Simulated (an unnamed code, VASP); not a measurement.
**ZnS: VASP beside the unnamed code**

POSCAR

```
ZnS
1.0
    3.8054508444      0.0000000000      0.0000000000
   -1.9027254222      3.2956171041      0.0000000000
    0.0000000000      0.0000000000      6.2439931014
Zn S
2 2
Direct
    0.3333333333      0.6666666667      0.0003381269
    0.6666666667      0.3333333333      0.5003381269
    0.3333333333      0.6666666667      0.3746618731
    0.6666666667      0.3333333333      0.8746618731
```

File INCAR.step1:

```
PREC = Accurate
ENCUT = 520
EDIFF = 1E-5
ISMEAR = 0
SIGMA = 0.01
LREAL = False
LASPH = True
NELM = 80
ALGO = Normal
ISIF = 2
LWAVE = True
GGA = PE
NBANDS = 26
KPAR = 4
```

File INCAR.step2:

```
PREC = Accurate
ENCUT = 520
EDIFF = 1E-6
ISMEAR = 0
SIGMA = 0.01
LREAL = False
LASPH = True
NELM = 80
ALGO = Normal
ISIF = 2
LWAVE = False
LCHARG = True
GGA = PE
LHFCALC = True
AEXX = 0.25
PRECFOCK = Normal
LVHAR = True
ISTART = 1
NBANDS = 26
KPAR = 4
```

Contents of KPOINTS:

```
regular mesh
0
Gamma
  6 6 4
```

Input for the unnamed code:

```yaml
crystal:
  lattice:
    - [3.8054508444, 0.0, 0.0]
    - [-1.9027254222, 3.2956171041, 0.0]
    - [0.0, 0.0, 6.2439931014]
  atoms:
    - { symbol: Zn, position: [0.3333333333, 0.6666666667, 0.0003381269] }
    - { symbol: Zn, position: [0.6666666667, 0.3333333333, 0.5003381269] }
    - { symbol: S, position: [0.3333333333, 0.6666666667, 0.3746618731] }
    - { symbol: S, position: [0.6666666667, 0.3333333333, 0.8746618731] }
kpoints:
  mp_grid: { grid: [6, 6, 4] }
  band_path:
    path:
      - [0.0, 0.0, 0.0]
      - [0.5, 0.0, 0.0]
      - [0.3333333333, 0.3333333333, 0.0]
      - [0.0, 0.0, 0.5]
      - [0.5, 0.0, 0.5]
      - [0.3333333333, 0.3333333333, 0.5]
    npoints: 1
hamiltonian:
  xc: pbe0
scf:
  occupations: { method: fixed }
  n_extra_bands: 5
output:
  forces: true
  stress: true
  eigenvalues: true
```

Alike in both runs: task single point; functional PBE0; k mesh 6 × 6 × 4; no spin polarisation.

|  | VASP | unnamed code |
| --- | --- | --- |
| version | VASP 6.6.1 | unnamed code |
| potentials or method | VASP PAW PBE potentials, release 64 (Zn, S) | plane waves, PAW |
| plane-wave cutoff (eV) | 520 | 420 |
| occupations | gaussian, width 0.01 eV | fixed |
| valence electrons in the cell | 36 | 36 |

```csv
,VASP,unnamed code,unnamed code less VASP
gap on the k mesh at the Fermi level (eV),4.12,4.11,-0.006
pressure (GPa),1.4,1.4,+0.02
"traceless stress, the component that is largest in VASP (GPa)",-0.08,-0.09,-0.005
```

The unnamed code's warnings: stress exchange threshold loose, stress scf threshold loose.

Time and hardware:

- unnamed code: 118 s of wall time on 2 threads of an Arm Neoverse V1, started by `dft run input.yaml --threads 2 --pin off --max-ram 2211MiB --backend cpu --events-out ev --progress --plain --runs-dir out`.

Each time is that of a single run on a shared host, so it is rough. A run may also have computed things that aren't shown. The unnamed code was a development build. These times show the scale of the cost.
